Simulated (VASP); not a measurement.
# ZnSe (F-43m) in VASP: single point with LDA

Aim: the single point of ZnSe with LDA.

All numbers are computed with VASP 6.6.1; they aren't measurements. Logs are shortened: lines on timing, memory, paths and dates and some standing lists are left out, and cuts for length are marked.

### Step 1. The cell of the first run

The structure is cubic, space group F-43m (No. 216). Conventional cell: a = 5.567 Å, b = 5.567 Å, c = 5.567 Å, α = 90.00°, β = 90.00°, γ = 90.00°. Zn (site symmetry -43m) has 4 Se at 2.41 Å within 3.2 Å. Se (site symmetry -43m) has 4 Zn at 2.41 Å within 3.2 Å.

### Step 2. Single point, LDA

The input, INCAR:

```
PREC = Accurate
ENCUT = 500
EDIFF = 1E-6
ISMEAR = 0
SIGMA = 0.02
LREAL = F
LASPH = T
NELM = 120
ALGO = Normal
ISIF = 2
LWAVE = F
LCHARG = T
LELF = T
LVHAR = T
NBANDS = 16
GGA_COMPAT = F
```

The input, KPOINTS:

```
Automatic mesh
0
Gamma
  8 8 8
```

The input, POSCAR:

```
ZnSe
1.0
    0.0000000000      2.7836740514      2.7836740514
    2.7836740514      0.0000000000      2.7836740514
    2.7836740514      2.7836740514      0.0000000000
Zn Se
1 1
Direct
    0.0000000000      0.0000000000      0.0000000000
    0.2500000000      0.2500000000      0.2500000000
```

Potentials or basis: VASP PAW LDA potentials, release 64 (Zn, Se).

The run is started by

```sh
$ cat potpaw_LDA.64/Zn/POTCAR potpaw_LDA.64/Se/POTCAR > POTCAR
$ mpirun -np 1 vasp_std > vasp.out
```

OUTCAR:

```text
PREC = Accurate
   ENCUT = 500
   EDIFF = 1E-6
   ISMEAR = 0
   LREAL = F
   LASPH = T
   NELM = 120
   ISIF = 2

 ion  position               nearest neighbor table
   1  0.000  0.000  0.000-   2 2.41   2 2.41   2 2.41   2 2.41
   2  0.250  0.250  0.250-   1 2.41   1 2.41   1 2.41   1 2.41

  LATTYP: Found a face centered cubic cell.
 ALAT       =     5.5673481028

  Lattice vectors:

 A1 = (   0.0000000000,   2.7836740514,   2.7836740514)
 A2 = (   2.7836740514,   0.0000000000,   2.7836740514)
 A3 = (   2.7836740514,   2.7836740514,   0.0000000000)

Analysis of symmetry for initial positions (statically):
=====================================================================
 Subroutine PRICEL returns:
 Original cell was already a primitive cell.

 Routine SETGRP: Setting up the symmetry group for a
 face centered cubic supercell.

 Subroutine GETGRP returns: Found 24 space group operations
 (whereof 24 operations were pure point group operations)
 out of a pool of 48 trial point group operations.

The static configuration has the point symmetry T_d .

Analysis of symmetry for dynamics (positions and initial velocities):
=====================================================================
 Subroutine PRICEL returns:
 Original cell was already a primitive cell.

 Routine SETGRP: Setting up the symmetry group for a
 face centered cubic supercell.

 Subroutine GETGRP returns: Found 24 space group operations
 (whereof 24 operations were pure point group operations)
 out of a pool of 48 trial point group operations.

The dynamic configuration has the point symmetry T_d .

 Subroutine INISYM returns: Found 24 space group operations
 (whereof 24 operations are pure point group operations),
 and found     1 'primitive' translations

----------------------------------------------------------------------------------------

                                     Primitive cell

  volume of cell :      43.1405

  direct lattice vectors                    reciprocal lattice vectors
     0.000000000  2.783674051  2.783674051    -0.179618731  0.179618731  0.179618731
     2.783674051  0.000000000  2.783674051     0.179618731 -0.179618731  0.179618731
     2.783674051  2.783674051  0.000000000     0.179618731  0.179618731 -0.179618731

  length of vectors
     3.936709597  3.936709597  3.936709597     0.311108768  0.311108768  0.311108768

  position of ions in fractional coordinates (direct lattice)
     0.000000000  0.000000000  0.000000000
     0.250000000  0.250000000  0.250000000

  ion indices of the primitive-cell ions
   primitive index   ion index
                 1           1
                 2           2

----------------------------------------------------------------------------------------

 KPOINTS: Automatic mesh

Automatic generation of k-mesh.
 Grid dimensions read from file:
 generate k-points for:    8    8    8

 Generating k-lattice:

  Cartesian coordinates                     Fractional coordinates (reciprocal lattice)
    -0.022452341  0.022452341  0.022452341     0.125000000  0.000000000  0.000000000
     0.022452341 -0.022452341  0.022452341     0.000000000  0.125000000  0.000000000
     0.022452341  0.022452341 -0.022452341     0.000000000  0.000000000  0.125000000

  Length of vectors
     0.038888596  0.038888596  0.038888596

  Shift w.r.t. Gamma in fractional coordinates (k-lattice)
     0.000000000  0.000000000  0.000000000

 Subroutine IBZKPT returns following result:
 ===========================================

 Found     29 irreducible k-points:

 Following reciprocal coordinates:
            Coordinates               Weight
  0.000000  0.000000  0.000000      1.000000
  0.125000  0.000000  0.000000      8.000000
  0.250000  0.000000  0.000000      8.000000
  0.375000  0.000000  0.000000      8.000000
  0.500000  0.000000  0.000000      4.000000
  0.125000  0.125000  0.000000      6.000000
[... 16 lines left out ...]
  0.500000  0.250000  0.125000     48.000000
 -0.375000  0.250000  0.125000     24.000000
 [... further k-points ...]
   k-points           NKPTS =     29   k-points in BZ     NKDIM =     29   number of bands    NBANDS=     16
   number of dos      NEDOS =    301   number of ions     NIONS =      2
   total plane-waves  NPLWV =  27000
   dimension x,y,z NGX =    30 NGY =   30 NGZ =   30
   dimension x,y,z NGXF=    60 NGYF=   60 NGZF=   60
   ions per type =               1   1
   NGX,Y,Z   is equivalent  to a cutoff of  12.67, 12.67, 12.67 a.u.
   NGXF,Y,Z  is equivalent  to a cutoff of  25.34, 25.34, 25.34 a.u.
 SYSTEM =  unknown system
   PREC   = accura    normal or accurate (medium, high low for compatibility)
   ISTART =      0    job   : 0-new  1-cont  2-samecut
   ICHARG =      2    charge: 1-file 2-atom 10-const
   ISPIN  =      1    spin polarized calculation?
   LNONCOLLINEAR =      F non collinear calculations
   LSORBIT =      F    spin-orbit coupling
   LASPH  =      T    aspherical Exc in radial PAW
   ENCUT  =  500.0 eV  36.75 Ry    6.06 a.u.   7.18  7.18  7.18*2*pi/ulx,y,z
   NELM   =    120;   NELMIN=  2; NELMDL= -5     # of ELM steps
   EDIFF  = 0.1E-05   stopping-criterion for ELM
   LREAL  =      F    real-space projection
   EDIFFG = 0.1E-04   stopping-criterion for IOM
   NSW    =      0    number of steps for IOM
   IBRION =     -1    ionic relax: 0-MD 1-quasi-New 2-CG
   NFREE  =      0    steps in history (QN), initial steepest desc. (CG)
   ISIF   =      2    stress and relaxation
   ISYM   =      2    0-nonsym 1-usesym 2-fastsym
   POTIM  = 0.5000    time-step for ionic-motion
   TEBEG  =    0.0;   TEEND  =   0.0 temperature during run
   PSTRESS=    0.0 pullay stress
   NELECT =      18.0000    total number of electrons
   NUPDOWN=      -1.0000    fix difference up-down
   EMIN   =  10.00;   EMAX   =-10.00  energy-range for DOS
   EFERMI =   0.00;   METHOD = LEGACY
   ISMEAR =     0;   SIGMA  =   0.02  broadening in eV -4-tet -1-fermi 0-gaus
   EFERMI_NEDOS =   21; number of points for ismear=-14 and -15
   IALGO  =     38    algorithm
   IMIX   =      4    mixing-type and parameters
     AMIX     =   0.40;   BMIX     =  1.00
     AMIX_MAG =   1.60;   BMIX_MAG =  1.00
  volume/ion in A,a.u.               =      21.57       145.56
  Fermi-wavevector in a.u.,A,eV,Ry     =   1.223312  2.311725 20.361018  1.496493
  Thomas-Fermi vector in A             =   2.358428
   LORBIT       =      0    0 simple, 1 ext, 2 COOP (PROOUT), +10 PAW based schemes
   GGA     = CA    functional components
   LHFCALC =     F    Hartree Fock is set to
   AEXX    =    0.0000 exact exchange contribution
   IVDW    =     0    specifies the selected vdW correction
   LEPSILON=     F    determine dielectric tensor
   LRPA    =     F    only Hartree local field effects (RPA)
 non-spin polarized calculation
 Gauss-broadening in eV      SIGMA  =   0.02
  energy-cutoff  :      500.00
  volume of cell :       43.14
 maximum number of plane-waves:      1108
 NGX is ok and might be reduce to    30

 number of electron      17.9999987 magnetization

 Free energy of the ion-electron system (eV)
  ---------------------------------------------------
  ext. energy  EPLUGINS =         0.00000000
  ---------------------------------------------------
  free energy    TOTEN  =        -7.37165830 eV

  energy without entropy =       -7.37165830  energy(sigma->0) =       -7.37165830

 E-fermi :   2.1092     XC(G=0):  -9.9384

 val. band max:        1.9929149606   @ k =   0.0000   0.0000   0.0000
 cond. band min:       3.2830703785   @ k =   0.0000   0.0000   0.0000
 fundamental gap:      1.2901554179
 Fermi energy:         2.1091989585

 k-point     1 :       0.0000    0.0000    0.0000
  band No.  band energies     occupation
      1     -11.6546      2.00000
      2      -4.8933      2.00000
      3      -4.8933      2.00000
      4      -4.8933      2.00000
      5      -4.4846      2.00000
      6      -4.4846      2.00000
[... 8 lines left out ...]
     15      13.5839      0.00000
     16      13.5839      0.00000

 k-point     2 :       0.1250    0.0000    0.0000
  band No.  band energies     occupation
      1     -11.5426      2.00000
      2      -4.8895      2.00000
      3      -4.8757      2.00000
      4      -4.8757      2.00000
      5      -4.4864      2.00000
      6      -4.4864      2.00000
[... 8 lines left out ...]
     15      12.6946      0.00000
     16      12.7397      0.00000

 k-point     3 :       0.2500    0.0000    0.0000
  band No.  band energies     occupation
      1     -11.2498      2.00000
      2      -4.8390      2.00000
      3      -4.8373      2.00000
      4      -4.8373      2.00000
      5      -4.4849      2.00000
      6      -4.4849      2.00000
[... 8 lines left out ...]
     15      12.4433      0.00000
     16      12.5642      0.00000

 k-point     4 :       0.3750    0.0000    0.0000
  band No.  band energies     occupation
      1     -10.9175      2.00000
      2      -4.8069      2.00000
      3      -4.8069      2.00000
      4      -4.6343      2.00000
      5      -4.4728      2.00000
      6      -4.4728      2.00000
[... 8 lines left out ...]
     15      13.6271      0.00000
     16      13.6271      0.00000
[... 324 lines left out ...]
 k-point    22 :       0.3750    0.2500    0.1250
  band No.  band energies     occupation
      1     -11.0198      2.00000
      2      -4.8602      2.00000
      3      -4.7821      2.00000
      4      -4.7555      2.00000
      5      -4.5024      2.00000
      6      -4.4566      2.00000
[... 8 lines left out ...]
     15      14.3654      0.00000
     16      15.5444      0.00000

 k-point    23 :       0.5000    0.2500    0.1250
  band No.  band energies     occupation
      1     -10.7412      2.00000
      2      -4.7943      2.00000
      3      -4.7560      2.00000
      4      -4.6222      2.00000
      5      -4.4720      2.00000
      6      -4.4154      2.00000
[... 8 lines left out ...]
     15      14.6836      0.00000
     16      15.7701      0.00000

 k-point    24 :      -0.3750    0.2500    0.1250
  band No.  band energies     occupation
      1     -10.6163      2.00000
      2      -4.7843      2.00000
      3      -4.7391      2.00000
      4      -4.5256      2.00000
      5      -4.4775      2.00000
      6      -4.2455      2.00000
[... 8 lines left out ...]
     15      14.7917      0.00000
     16      15.6727      0.00000

 [... further k-points ...]

------------------------ aborting loop because EDIFF is reached ----------------------------------------

  FORCE on cell =-STRESS in cart. coord.  units (eV):
  Direction    XX          YY          ZZ          XY          YZ          ZX
  --------------------------------------------------------------------------------------
  -------------------------------------------------------------------------------------
  Total        0.0998311      0.0998311      0.0998311      0.0000000     -0.0000000      0.0000000
  in kB        3.7075872      3.7075872      3.7075872      0.0000000     -0.0000000      0.0000000
  external PRESSURE =       3.7075872 kB  Pullay stress =       0.0000000 kB

 VOLUME and BASIS-vectors are now :
 -----------------------------------------------------------------------------
  energy-cutoff  :      500.00
  volume of cell :       43.14
      direct lattice vectors                 reciprocal lattice vectors
     0.000000000  2.783674051  2.783674051    -0.179618731  0.179618731  0.179618731
     2.783674051  0.000000000  2.783674051     0.179618731 -0.179618731  0.179618731
     2.783674051  2.783674051  0.000000000     0.179618731  0.179618731 -0.179618731

 POSITION                                       TOTAL-FORCE (eV/Angst)
 -----------------------------------------------------------------------------------
      0.00000      0.00000      0.00000        -0.000000     -0.000000     -0.000000
      1.39184      1.39184      1.39184         0.000000      0.000000      0.000000
 -----------------------------------------------------------------------------------
    total drift:                               -0.000000     -0.000000      0.000000

  FREE ENERGIE OF THE ION-ELECTRON SYSTEM (eV)
  ---------------------------------------------------
  free  energy   TOTEN  =        -7.3716582995 eV

  energy  without entropy=       -7.3716582995  energy(sigma->0) =       -7.37165830
```

It took 34 s on 1 thread of Intel Xeon 8481C, shared host; peak memory 0.15 GiB.

Results:

```yaml
Free_energy: -7.3717 eV
Pressure: 0.4 GPa
Band_gap_on_the_k_mesh: 1.29 eV
```

Levels at points of the mesh, in eV from the valence-band top:
```tsv
k point	band 5	band 6	band 7	band 8	band 9	band 10	band 11	band 12	band 13	band 14
(0.00, 0.00, 0.00)	-6.48	-6.48	0.00	0.00	0.00	1.29	5.68	5.68	5.68	9.86
(0.50, 0.00, 0.00)	-6.46	-6.30	-5.64	-0.96	-0.96	2.47	6.27	6.27	8.49	11.01
(0.50, 0.50, 0.00)	-6.42	-6.28	-5.07	-2.40	-2.40	2.69	3.31	10.93	11.46	11.46
```
